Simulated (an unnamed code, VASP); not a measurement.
## TaN: VASP beside the unnamed code

```xyz
2
Lattice="-0.1042 2.1282 2.1282 2.1282 -0.1042 2.1282 2.1282 2.1282 -0.1042" Properties=species:S:1:pos:R:3 pbc="T T T"
Ta    2.0761    2.0761    2.0761
N     0.0000    0.0000    0.0000
```

Alike in both runs: task single point; functional r2SCAN; k mesh 20 × 20 × 20; occupations gaussian, width 0.15 eV; no spin polarisation.

|  | VASP | unnamed code |
| --- | --- | --- |
| version | VASP 6.6.1 | unnamed code |
| potentials or method | VASP PAW PBE potentials, release 64 (Ta_pv, N) | scalar-relativistic, plane waves, PAW |
| plane-wave cutoff (eV) | 520 | 500 |
| valence electrons in the cell | 16 | 18 |

The unnamed code gave:

- gap on the k mesh at the Fermi level (eV): none
- pressure (GPa): 10.1
- traceless stress, the component that is largest in VASP (GPa): 3.54

What did VASP give for the same quantities?

gap on the k mesh at the Fermi level (eV): none; pressure (GPa): 12.2; traceless stress, the component that is largest in VASP (GPa): 3.48.

VASP's potentials were made for PBE, not for r2SCAN. A gap of «none» marks a metal or a gap that the smearing closes. VASP's potentials hold 16 valence electrons a cell and the unnamed code's 18, so a difference there can come from the potentials and not from the codes.

Spin-orbit coupling is off throughout.

How long it took:

|  | VASP | unnamed code |
| --- | --- | --- |
| wall time | not given | 35 s |
| run on | 1 core | 1 thread |
| processor | AMD EPYC 7R43 (Zen 3) | Intel Xeon at 2.7 GHz |
| launch command | `mpirun -np 1 vasp_std > vasp.out` | `dft run input.yaml --threads 1 --pin off --max-ram 2560MiB --backend cpu --events-out ev --progress --plain --runs-dir out` |

Each run was timed once on a shared host, so it is rough. A run may also have computed things that aren't shown. The unnamed code was a development build. These times show the scale of the cost.
